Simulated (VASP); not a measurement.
Write the native input for VASP 6.6.1 that does the following.

- Task: electric field gradients
- Functional: LDA
- Potentials or basis: VASP PAW LDA potentials, release 64 (Ca_sv, H, Cl, O)
- Cutoff: 520 eV
- k mesh: 4 × 3 × 2
- Occupations: fermi-dirac, width 0.02 eV
- Spin: no spin polarisation
- Dipole correction: no
- Further INCAR settings: LREAL = Auto; ALGO = Normal; EDIFF = 1e-08; NBANDS = 104

The structure of CaH4Cl2O2 lies in POSCAR:

```
CaH4Cl2O2
1.0
    5.8985510000      0.0000000000      0.0000000000
    0.0000000000      7.6007210000      0.0000000000
    0.0000000000      0.0000000000     12.1259360000
Ca H Cl O
4 16 8 8
Direct
    0.0000000000      0.7824050000      0.7500000000
    0.5000000000      0.7175950000      0.2500000000
    0.0000000000      0.2175950000      0.2500000000
    0.5000000000      0.2824050000      0.7500000000
    0.4012890000      0.7152990000      0.6032790000
    0.0987110000      0.7847010000      0.1032790000
    0.9012890000      0.7847010000      0.3967210000
    0.5987110000      0.7152990000      0.8967210000
    0.5987110000      0.2847010000      0.3967210000
    0.9012890000      0.2152990000      0.8967210000
    0.0987110000      0.2152990000      0.6032790000
    0.4012890000      0.2847010000      0.1032790000
    0.2547180000      0.8509550000      0.5355090000
    0.2452820000      0.6490450000      0.0355090000
    0.7547180000      0.6490450000      0.4644910000
    0.7452820000      0.8509550000      0.9644910000
    0.7452820000      0.1490450000      0.4644910000
    0.7547180000      0.3509550000      0.9644910000
    0.2452820000      0.3509550000      0.5355090000
    0.2547180000      0.1490450000      0.0355090000
    0.7189630000      0.5510760000      0.6351440000
    0.7810370000      0.9489240000      0.1351440000
    0.2189630000      0.9489240000      0.3648560000
    0.2810370000      0.5510760000      0.8648560000
    0.2810370000      0.4489240000      0.3648560000
    0.2189630000      0.0510760000      0.8648560000
    0.7810370000      0.0510760000      0.6351440000
    0.7189630000      0.4489240000      0.1351440000
    0.2619830000      0.7865490000      0.6055220000
    0.2380170000      0.7134510000      0.1055220000
    0.7619830000      0.7134510000      0.3944780000
    0.7380170000      0.7865490000      0.8944780000
    0.7380170000      0.2134510000      0.3944780000
    0.7619830000      0.2865490000      0.8944780000
    0.2380170000      0.2865490000      0.6055220000
    0.2619830000      0.2134510000      0.1055220000
```

These files were run (other wordings do the same):

INCAR

```
  PREC = Accurate
  ENCUT = 520
  EDIFF = 1E-8
  ISMEAR = -1
  SIGMA = 0.02
  LREAL = Auto
  LASPH = True
  NELM = 100
  ALGO = Normal
  ISIF = 2
  LWAVE = False
  LCHARG = False
  LEFG = True
  NBANDS = 104
```

KPOINTS

```
regular mesh
0
Gamma
  4 3 2
```

Potentials or basis: VASP PAW LDA potentials, release 64 (Ca_sv, H, Cl, O).

Run with:

```bash
$ cat potpaw_LDA.64/Ca_sv/POTCAR potpaw_LDA.64/H/POTCAR potpaw_LDA.64/Cl/POTCAR potpaw_LDA.64/O/POTCAR > POTCAR
$ mpirun -np 1 vasp_std > vasp.out
```

It gave:

| Item | Value |
| --- | --- |
| Pressure | -2.8 GPa |
| Largest force | 0.678 eV/Å |
| Band gap on the k mesh | 4.90 eV (least direct gap 4.92 eV) |
| Largest electric field gradient by atom | Ca -35.9; H +36.7, +37.4 (each value once); Cl -31.4; O -136.8 V/Å² |

Caveat: without QUAD_EFG the Cq values of the log hold for a quadrupole moment of 1 mb, not for the nuclei.

It took 13 min on 1 thread of Intel(R) Xeon(R) 6975P-C (Granite Rapids) (shared host), peak memory 0.68 GiB.
